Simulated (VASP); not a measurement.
Wanted: the native input for a VASP 6.6.1 run.

```yaml
Task: single point
Functional: LDA
Potentials_or_basis: VASP PAW LDA potentials, release 64 (Li_sv, Nb_sv, O)
Cutoff: 520 eV
k_mesh: 5 × 5 × 3
Occupations: gaussian, width 0.05 eV
Spin: no spin polarisation
Dipole_correction: no
Further_INCAR_settings: LREAL = Auto; ALGO = Normal; EDIFF = 1e-07; NBANDS = 84
```

The structure of LiNbO3 lies in POSCAR:

```
LiNbO3
1.0
   -5.1456823027      0.0000000000      0.0000000000
   -2.5728411514     -4.4562915940      0.0000000000
   -9.6484116018     -5.5705130354      9.2395853001
Li Nb O
4 4 12
Direct
   -0.5507554275     -0.5507554275      0.9516722974
    0.4075945725      0.4075945725      0.4516722974
   -0.1713890125     -0.1713890125      0.3815277026
   -0.1297390125     -0.1297390125      0.8815277026
   -0.1521230336     -0.1521230336      0.6327748862
    0.8062269664      0.8062269664      0.1327748862
   -0.5700214064     -0.5700214064      0.7004251138
    0.3883285936      0.3883285936      0.2004251138
    0.3269037148      0.5905141126      0.2849167856
   -0.6314462852     -0.3678358874      0.7849167856
   -0.0692842651      0.3269037148      0.2849167856
   -0.0276342651     -0.6314462852      0.7849167856
    0.5905141126     -0.0692842651      0.2849167856
   -0.3678358874     -0.0276342651      0.7849167856
    0.8676518452      0.6040414474      0.0482832144
   -0.0906981548     -0.3543085526      0.5482832144
    0.2638398251      0.8676518452      0.0482832144
    0.3054898251     -0.0906981548      0.5482832144
    0.6040414474      0.2638398251      0.0482832144
   -0.3543085526      0.3054898251      0.5482832144
```

These files were run (other wordings do the same):

INCAR

```
  PREC = Accurate
  ENCUT = 520
  EDIFF = 1E-7
  ISMEAR = 0
  SIGMA = 0.05
  LREAL = Auto
  LASPH = T
  NELM = 60
  ALGO = Normal
  ISIF = 2
  LWAVE = F
  LCHARG = F
  GGA = CA
  NBANDS = 84
```

KPOINTS

```
Automatic mesh
0
Gamma
  5 5 3
```

Potentials or basis: VASP PAW LDA potentials, release 64 (Li_sv, Nb_sv, O).

Command:

```console
$ cat potpaw_LDA.64/Li_sv/POTCAR potpaw_LDA.64/Nb_sv/POTCAR potpaw_LDA.64/O/POTCAR > POTCAR
$ mpirun -np 1 vasp_std > vasp.out
```

Results of the run:

The largest force is 3.374 eV/Å and the band gap on the k mesh is 3.85 eV (least direct gap 3.90 eV).

Caveat: an odd mesh through Γ misses points on the zone boundary, where band edges can lie; forces of over 1 eV/Å act on the atoms, so gaps and moduli don't describe the material at rest.

It took 29 min on 1 thread of Intel(R) Xeon(R) Platinum 8488C (Sapphire Rapids), with other jobs on the host, peak memory 0.59 GiB.
